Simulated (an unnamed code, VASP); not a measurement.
## CuO: VASP beside the unnamed code

Contents of INCAR:

```
SYSTEM = CuO
ALGO = Normal ; EDIFF = 1E-6
ENCUT = 600 ; GGA = PS
GGA_COMPAT = .FALSE. ; ISIF = 2
ISMEAR = 0 ; ISPIN = 2
LASPH = .TRUE. ; LCHARG = .FALSE.
LDAU = .TRUE. ; LDAUJ = 0 0
LDAUL = 2 -1 ; LDAUPRINT = 1
LDAUTYPE = 2 ; LDAUU = 2 0
LMAXMIX = 4 ; LORBIT = 11
LREAL = .FALSE. ; LWAVE = .FALSE.
MAGMOM = 1 1 0 0 ; NBANDS = 29
NELM = 200 ; PREC = Accurate
SIGMA = 0.05
```

KPOINTS

```
k-points
0
G
  7 7 4
  0 0 0
```

File POSCAR:

```
CuO
1.0
    2.3446497600     -1.7133998200      0.0000000000
    2.3446497600      1.7133998200      0.0000000000
   -0.8605499100      0.0000000000      5.0594394800
Cu O
2 2
Direct
    0.0032000000      0.4968000000      0.0000000000
    0.4968000000      0.0032000000      0.5000000000
    0.5714000000      0.4056000000      0.2537000000
    0.4056000000      0.5714000000      0.7537000000
```

Input for the unnamed code:

```yaml
crystal:
  lattice:
    - [2.34464976, -1.71339982, 0.0]
    - [2.34464976, 1.71339982, 0.0]
    - [-0.86054991, 0.0, 5.05943948]
  atoms:
    - { symbol: Cu, position: [0.0032, 0.4968, 0.0], spin: 1.0 }
    - { symbol: Cu, position: [0.4968, 0.0032, 0.5], spin: 1.0 }
    - { symbol: O, position: [0.5714, 0.4056, 0.2537] }
    - { symbol: O, position: [0.4056, 0.5714, 0.7537] }
basis:
  ecutwfc: 420
  ecutrho_ratio: 4
kpoints:
  mp_grid: { grid: [7, 7, 4] }
hamiltonian:
  xc: pbesol
  hubbard:
    sites: [{ site: 0, l: d, u_eff: 2.0 }, { site: 1, l: d, u_eff: 2.0 }]
scf:
  occupations: { method: gaussian, width: 0.05 }
output:
  forces: true
  stress: true
  eigenvalues: true
  populations: true
  hubbard: { sites: [{ site: 0, l: d }, { site: 1, l: d }] }
magnetization:
  spin_polarized: true
```

Alike in both runs: task single point; functional PBEsol; k mesh 7 × 7 × 4; occupations gaussian, width 0.05 eV; collinear spin; Hubbard terms Cu d U = 2.0 eV.

```csv
,VASP,unnamed code
version,VASP 6.6.1,unnamed code
potentials or method,"VASP PAW PBE potentials, release 64 (Cu, O)","scalar-relativistic, plane waves, PAW"
plane-wave cutoff (eV),600,420
valence electrons in the cell,34,50
```

The unnamed code gave:

```
gap on the k mesh at the Fermi level (eV)                     : none
pressure (GPa)                                                : -1.7
traceless stress, the component that is largest in VASP (GPa) : 1.42
rms of the force components (eV/Å)                            : 0.431
net moment per atom (μB)                                      : 0.00
size of the moment on the site where the two differ most (μB) : 0.42
```

**Question.** What did VASP give for the same quantities?

**Answer.** gap on the k mesh at the Fermi level (eV): none; pressure (GPa): -3.3; traceless stress, the component that is largest in VASP (GPa): 1.94; rms of the force components (eV/Å): 0.424; net moment per atom (μB): 0.22; size of the moment on the site where the two differ most (μB): 0.28.

The net moments are unlike, so the other rows may belong to different states. VASP's potentials were made for PBE, not for PBEsol. Site moments also hang on the region over which each program counts them. The programs project onto different local orbitals, so the same U acts differently, and such runs can settle in different states. Atom by atom the forces differ by 0.027 eV/Å (rms over components). A gap of «none» marks a metal or a gap that the smearing closes. VASP's potentials hold 34 valence electrons a cell and the unnamed code's 50, so a difference there can come from the potentials and not from the codes. The unnamed code's warnings: filled band counts differ across k points, seeded moment not kept.

Cost of the runs:

|  | VASP | unnamed code |
| --- | --- | --- |
| wall time | not given | 29 s |
| run on | 1 core | 2 threads |
| processor | virtual AMD Turin | AMD EPYC 9R45 (Zen 5) |
| launch command | `mpirun -np 1 vasp_std > vasp.out` | `dft run input.yaml --threads 2 --pin off --max-ram 3072MiB --backend cpu --events-out ev --progress --plain --runs-dir out` |

Each time is that of a single run on a host shared with other jobs, which can slow it. A time includes anything else that the run computed. The unnamed code was a development build.
